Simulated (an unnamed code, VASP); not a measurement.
# One calculation of AlFe, two programs

The input INCAR:

```
PREC     = Accurate       # precision mode
ENCUT    = 520            # plane-wave cutoff, eV
EDIFF    = 1E-7           # SCF threshold, eV
ISMEAR   = -1             # smearing method
SIGMA    = 0.05           # smearing width, eV
LREAL    = False          # projectors in reciprocal space
LASPH    = True           # aspherical terms in the spheres
NELM     = 150            # most SCF steps
ALGO     = Normal         # electronic algorithm
ISIF     = 2              # what is computed and relaxed
LWAVE    = False          # write WAVECAR
LCHARG   = False          # write CHGCAR
ISPIN    = 2              # spin polarisation
MAGMOM   = 0 3            # initial moments
LORBIT   = 11             # projections on sites
LMAXMIX  = 4              # l up to which the mixer works
GGA      = PE             # functional
NBANDS   = 16             # bands
```

KPOINTS

```
Automatic mesh
0
Gamma
  12 12 12
```

The input POSCAR:

```
AlFe
1.0
    2.9100000000     -0.0436500000      0.0000000000
   -0.0436500000      2.9100000000      0.0000000000
    0.0000000000      0.0000000000      2.9100000000
Al Fe
1 1
Direct
    0.0000000000      0.0000000000      0.0000000000
    0.5000000000      0.5000000000      0.5000000000
```

Input for the unnamed code:

```yaml
crystal:
  lattice:
    - [2.91, -0.04365, 0.0]
    - [-0.04365, 2.91, 0.0]
    - [0.0, 0.0, 2.91]
  atoms:
    - { symbol: Al, position: [0.0, 0.0, 0.0] }
    - { symbol: Fe, position: [0.5, 0.5, 0.5], spin: 3.0 }
magnetization:
  spin_polarized: true
kpoints:
  mp_grid: { grid: [12, 12, 12] }
scf:
  occupations: { method: fermi_dirac, width: 0.05 }
hamiltonian:
  xc: pbe
  pseudopotentials: { kind: all_electron, lapw: { basis_error: 0.0005 } }
output:
  forces: true
  stress: true
  eigenvalues: true
```

Change from the starting cell: xy shear strain of -3 %.

Alike in both runs: task single point; functional PBE; k mesh 12 × 12 × 12; occupations fermi-dirac, width 0.05 eV; collinear spin.

|  | VASP | unnamed code |
| --- | --- | --- |
| version | VASP 6.6.1 | unnamed code |
| potentials or method | VASP PAW PBE potentials, release 64 (Al, Fe), cutoff 520 eV | all-electron LAPW, scalar-relativistic |

|  | VASP | unnamed code | unnamed code less VASP |
| --- | --- | --- | --- |
| pressure (GPa) | -5.7 | -5.8 | -0.02 |
| traceless stress, the component that is largest in VASP (GPa) | 3.70 | 3.72 | +0.016 |
| net moment per atom (μB) | 0.37 | 0.37 | +0.001 |
| size of the moment on the site where the two differ most (μB) | 0.78 | 0.79 | +0.013 |

Site moments also hang on the region over which each program counts them. The unnamed code ran all-electron here, and VASP with PAW potentials.
